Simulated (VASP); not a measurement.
Input of a VASP 6.6.1 run:

The input POSCAR:

```
CaO
1.0
    0.0000000000      2.5728442290      2.6067317416
    2.5728442290      0.0000000000      2.6067317416
    2.5728442290      2.5728442290      0.0000000000
Ca O
1 1
Direct
    0.0000000000      0.0000000000      0.0000000000
    0.2500000000      0.2500000000      0.2500000000
```

File INCAR.step1:

```
ALGO = Normal
EDIFF = 1E-4
ENCUT = 520
GGA = PE
ISMEAR = 0
LASPH = True
LCHARG = False
LREAL = False
LWAVE = True
NBANDS = 15
NELM = 80
PREC = Accurate
SIGMA = 0.01
```

INCAR.step2

```
ALGO = Normal
EDIFF = 1E-6
ENCUT = 520
ISIF = 2
ISMEAR = 0
ISTART = 1
LASPH = True
LCHARG = True
LELF = True
LMIXTAU = True
LREAL = False
LVHAR = True
LWAVE = False
METAGGA = R2SCAN
NBANDS = 15
NELM = 80
PREC = Accurate
SIGMA = 0.01
```

File KPOINTS:

```
k-points
0
Gamma
  8 8 8
```

Potentials or basis: VASP PAW PBE potentials, release 64 (Ca_sv, O).

Launch:

```console
$ cat potpaw_PBE.64/Ca_sv/POTCAR potpaw_PBE.64/O/POTCAR > POTCAR
$ cp INCAR.step1 INCAR
$ mpirun -np 1 vasp_std > vasp.out
$ cp INCAR.step2 INCAR
$ mpirun -np 1 vasp_std > vasp.out
```

(1) Predict the pressure.

(2) Estimate the band gap on the k mesh.

## Answers

(1) 3.3 GPa.

(2) 3.81 eV (least direct gap 4.50 eV).

Caveat: the cell differs from its parent crystal (biaxial xy strain -1.3%); the cell stands under pressure; the structure was generated, so it needn't be the stable form of CaO; the PAW data sets were made with another functional, which shifts forces and pressure a little.

Time and hardware: the r2SCAN single point behind this (2 atoms in its input) took 86 s (wall time) on one MPI rank of Intel Xeon Platinum 8488C (Sapphire Rapids). The host was shared with other jobs.
